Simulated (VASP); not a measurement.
Here is a VASP 6.6.1 calculation.

The input INCAR:

```
PREC     = Accurate       # precision mode
ENCUT    = 500            # plane-wave cutoff, eV
EDIFF    = 1E-7           # SCF threshold, eV
ISMEAR   = 1              # smearing method
SIGMA    = 0.05           # smearing width, eV
LREAL    = False          # projectors in reciprocal space
LASPH    = True           # aspherical terms in the spheres
NELM     = 120            # most SCF steps
ALGO     = Normal         # electronic algorithm
ISIF     = 3              # what is computed and relaxed
LWAVE    = False          # write WAVECAR
LCHARG   = False          # write CHGCAR
GGA      = PS             # functional
IBRION   = 2              # ionic algorithm
NSW      = 80             # ionic steps
EDIFFG   = -0.01          # ionic threshold
GGA_COMPAT= False        
NELMIN   = 4
```

Contents of KPOINTS:

```
Automatic mesh
0
Gamma
  12 12 12
```

POSCAR

```
Sr
1.0
    0.0000000000      3.0423500000      3.0423500000
    3.0423500000      0.0000000000      3.0423500000
    3.0423500000      3.0423500000      0.0000000000
Sr
1
Direct
    0.0000000000      0.0000000000      0.0000000000
```

Potentials or basis: VASP PAW PBE potentials, release 64 (Sr_sv).

Run with:

```bash
$ cat potpaw_PBE.64/Sr_sv/POTCAR > POTCAR
$ mpirun -np 1 vasp_std > vasp.out
```

Q: What does it give for the relaxed volume?

A: 51.76 Å³/atom.

Q: Estimate the band gap on the k mesh.

A: Zero (filled and empty bands touch).

Q: What does it give for the relaxed cell?

A: a = 4.183 Å, b = 4.183 Å, c = 4.183 Å, α = 60.00°, β = 60.00°, γ = 60.00°.

The path:
| step | energy change (eV) | largest force (eV/Å) | pressure (GPa) | volume (Å³) |
| --- | --- | --- | --- | --- |
| 1 | 0.0000 | 0.0000 | -0.95 | 56.32 |
| 2 | -0.0119 | 0.0000 | -0.45 | 53.64 |
| 3 | -0.0146 | 0.0000 | -0.04 | 51.94 |
| 4 | -0.0146 | 0.0000 | 0.00 | 51.76 |

Caveat: the PAW data sets were made with another functional, which shifts forces and pressure a little.

Cost: the PBEsol cell relaxation behind this took 72 s (wall time) on one MPI rank of Intel Xeon (Emerald Rapids). The host was shared with other jobs.
